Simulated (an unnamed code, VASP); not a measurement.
## InSb in VASP and in the unnamed code

The input INCAR:

```
SYSTEM = InSb
  PREC = Accurate
  ENCUT = 500
  EDIFF = 1E-6
  ISMEAR = -1
  SIGMA = 0.02
  LREAL = .FALSE.
  LASPH = .TRUE.
  NELM = 120
  ALGO = Normal
  ISIF = 2
  LWAVE = .FALSE.
  LCHARG = .FALSE.
  GGA = PE
  NBANDS = 21
  GGA_COMPAT = .FALSE.
```

The input KPOINTS:

```
regular mesh
0
G
  6 6 6
  0 0 0
```

Contents of POSCAR:

```
InSb
1.0
    0.0000000000      3.3778984092      3.1718515037
    3.3778984092      0.0000000000      3.1718515037
    3.3778984092      3.3778984092      0.0000000000
In Sb
1 1
Direct
    0.0000000000      0.0000000000      0.0000000000
    0.2500000000      0.2500000000      0.2500000000
```

Input for the unnamed code:

```yaml
crystal:
  lattice:
    - [0.0, 3.3778984092, 3.1718515037]
    - [3.3778984092, 0.0, 3.1718515037]
    - [3.3778984092, 3.3778984092, 0.0]
  atoms:
    - { symbol: In, position: [0.0, 0.0, 0.0] }
    - { symbol: Sb, position: [0.25, 0.25, 0.25] }
kpoints:
  mp_grid: { grid: [6, 6, 6] }
  band_path:
    path:
      - [0.0, 0.0, 0.0]
      - [-0.5, -0.5, 0.0]
      - [-0.375, -0.375, 0.25]
      - [-0.375, 0.0, 0.375]
      - [0.0, 0.0, 0.5]
      - [-0.5, -0.25, 0.25]
      - [-0.029297, 0.0, -0.029297]
    npoints: 1
hamiltonian:
  xc: pbe
scf:
  occupations: { method: fermi_dirac, width: 0.02 }
  n_extra_bands: 4
output:
  forces: true
  stress: true
  eigenvalues: true
  write_density: true
  write_potential: true
  elf: true
  volumetric_format: npy
```

Change from the starting cell: epitaxial_xy strain +3.0%.

Alike in both runs: task single point; functional PBE; k mesh 6 × 6 × 6; occupations fermi-dirac, width 0.02 eV; no spin polarisation.

|  | VASP | unnamed code |
| --- | --- | --- |
| version | VASP 6.6.1 | unnamed code |
| potentials or method | VASP PAW PBE potentials, release 64 (In_d, Sb_d_GW) | plane waves, PAW |
| plane-wave cutoff (eV) | 500 | 420 |
| valence electrons in the cell | 28 | 28 |

```csv
,VASP,unnamed code,unnamed code less VASP
pressure (GPa),0.3,0.3,+0.04
"traceless stress, the component that is largest in VASP (GPa)",0.95,0.95,-0.001
```

The functional is the same, so the differences come from potentials, cutoffs and numerics.

Spin-orbit coupling is off throughout.

How long it took:

- unnamed code: 5 s of wall time on 2 threads of an Arm Neoverse N1, started by `dft run input.yaml --threads 2 --pin off --max-ram 2211MiB --backend cpu --events-out ev --progress --plain --runs-dir out`.

Each run was timed once on a host shared with other jobs, which can slow it. A time includes anything else that the run computed. The unnamed code was a development build. These times show the scale of the cost.
